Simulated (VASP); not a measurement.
Set up this calculation in VASP 6.6.1, as the native input.

* Task: single point
* Functional: PBE
* Potentials or basis: VASP PAW PBE potentials, release 64 (Yb)
* Cutoff: 690 eV
* k mesh: 8 × 8 × 4
* Occupations: gaussian, width 0.1 eV
* Spin: collinear spin, ferromagnetic start
* Starting moments: [1.0, 1.0] μB
* Dipole correction: no
* Second try: not_converged
* Further INCAR settings: ALGO = All; EDIFF = 1e-06; NBANDS = 35

The structure of Yb lies in POSCAR:

```
Yb
1.0
    3.8799000000      0.0000000000      0.0000000000
   -1.9399500000      3.3600919641      0.0000000000
    0.0000000000      0.0000000000      6.3859000000
Yb
2
Direct
    0.6666666667      0.3333333333      0.7500000000
    0.3333333333      0.6666666667      0.2500000000
```

This isn't the form of Yb at room conditions, which is fcc.

One way to write it, as run:

INCAR

```
ALGO = All ; EDIFF = 1E-6
ENCUT = 690 ; GGA = PE
GGA_COMPAT = F ; ISEARCH = 1
ISIF = 2 ; ISMEAR = 0
ISPIN = 2 ; KPAR = 4
LASPH = T ; LCHARG = F
LMAXMIX = 6 ; LORBIT = 11
LREAL = F ; LWAVE = F
MAGMOM = 1 1 ; NBANDS = 35
NELM = 300 ; PREC = Accurate
SIGMA = 0.1
```

KPOINTS

```
k-points
0
Gamma
  8 8 4
```

Potentials or basis: VASP PAW PBE potentials, release 64 (Yb).

Launch:

```console
$ cat potpaw_PBE.64/Yb/POTCAR > POTCAR
$ mpirun -np 4 vasp_std > vasp.out
```

It gave:

```yaml
Pressure: -2.4 GPa
Band_gap_on_the_k_mesh: zero (filled and empty bands overlap)
Net_moment: 0.00 μB per cell
Valence_electrons_inside_the_program's_atomic_spheres: Yb 22.05
```

Caveat: spin-orbit coupling is left out, which moves the levels of the heavy elements.

It took 8.7 min on 4 MPI ranks on Intel(R) Xeon(R) Platinum 8375C CPU @ 2.90GHz (Ice Lake), on a shared host, peak memory 0.63 GiB a rank.
